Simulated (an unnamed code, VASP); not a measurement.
## K: VASP beside the unnamed code

```xyz
1
Lattice="-2.6000 2.6000 2.6000 2.6000 -2.6000 2.6000 2.6000 2.6000 -2.6000" Properties=species:S:1:pos:R:3 pbc="T T T"
K     0.0000    0.0000    0.0000
```

Alike in both runs: task single point; functional PBE; dispersion D3(BJ); k mesh 6 × 6 × 6; occupations gaussian, width 0.1 eV; no spin polarisation.

|  | VASP | unnamed code |
| --- | --- | --- |
| version | VASP 6.6.1 | unnamed code |
| potentials or method | VASP PAW PBE potentials, release 64 (K_sv) | scalar-relativistic, plane waves, PAW |
| plane-wave cutoff (eV) | 500 | 420 |
| valence electrons in the cell | 9 | 9 |

|  | VASP | unnamed code | unnamed code less VASP |
| --- | --- | --- | --- |
| gap on the k mesh at the Fermi level (eV) | none | none | - |
| pressure (GPa) | -0.1 | -0.1 | +0.01 |

A gap of «none» marks a metal or a gap that the smearing closes.

Time and hardware:

- unnamed code: 1.1 s of wall time on 1 thread of an Intel Xeon at 2.3 GHz, started by `dft run input.yaml --threads 1 --pin off --max-ram 3072MiB --backend cpu --events-out ev --progress --plain --runs-dir out`.

Each run was timed once on a host shared with other jobs, which can slow it. A run may also have computed things that aren't shown. The unnamed code was a development build.
